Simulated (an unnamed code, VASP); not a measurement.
Two plane-wave programs on C

```
CELL_PARAMETERS angstrom
2.28662 0.00000 0.00000
-1.14331 2.12933 0.00000
0.00000 0.00000 7.24581
ATOMIC_POSITIONS crystal
C 0.00000 0.00000 0.00250
C 0.00000 0.00000 0.50250
C 0.33333 0.66667 0.00250
C 0.66667 0.33333 0.50250
```

Change from the starting cell: mode 4 frozen in at -0.000 Å, normal strain along x -0.0700.

Alike in both runs: task single point; functional PBEsol; k mesh 18 × 18 × 6; occupations gaussian, width 0.15 eV; no spin polarisation.

|  | VASP | unnamed code |
| --- | --- | --- |
| version | VASP 6.6.1 | unnamed code |
| potentials or method | VASP PAW PBE potentials, release 64 (C) | scalar-relativistic, plane waves, PAW |
| plane-wave cutoff (eV) | 520 | 520 |
| valence electrons in the cell | 16 | 16 |

The unnamed code gave:

- gap on the k mesh at the Fermi level (eV): 0.73
- least direct gap on the mesh (eV): 0.73
- pressure (GPa): 34.3
- traceless stress, the component that is largest in VASP (GPa): 53.75
- rms of the force components (eV/Å): 0.848

**Question.** Estimate VASP's values.

**Answer.** gap on the k mesh at the Fermi level (eV): 0.73; least direct gap on the mesh (eV): 0.73; pressure (GPa): 35.1; traceless stress, the component that is largest in VASP (GPa): 54.30; rms of the force components (eV/Å): 0.858.

VASP's potentials were made for PBE, not for PBEsol, and the unnamed code warns of the same on its side. Atom by atom the forces differ by 0.009 eV/Å (rms over components). Both programs put the cell under a high pressure, so it lies far from rest at this level. With one functional, cell and mesh, what is left measures potentials, basis and numerics.

Time and hardware:

|  | VASP | unnamed code |
| --- | --- | --- |
| wall time | not given | 11 s |
| run on | 1 core | 2 threads |
| processor | AMD EPYC 9R45 (Zen 5) | Arm Neoverse N1 |
| launch command | `mpirun -np 1 vasp_std > vasp.out` | `dft run input.yaml --threads 2 --pin off --max-ram 4096MiB --backend cpu --events-out ev --progress --plain --runs-dir out` |

Each time is that of a single run on a host shared with other jobs, which can slow it. A run may also have computed things that aren't shown. The unnamed code was a development build.
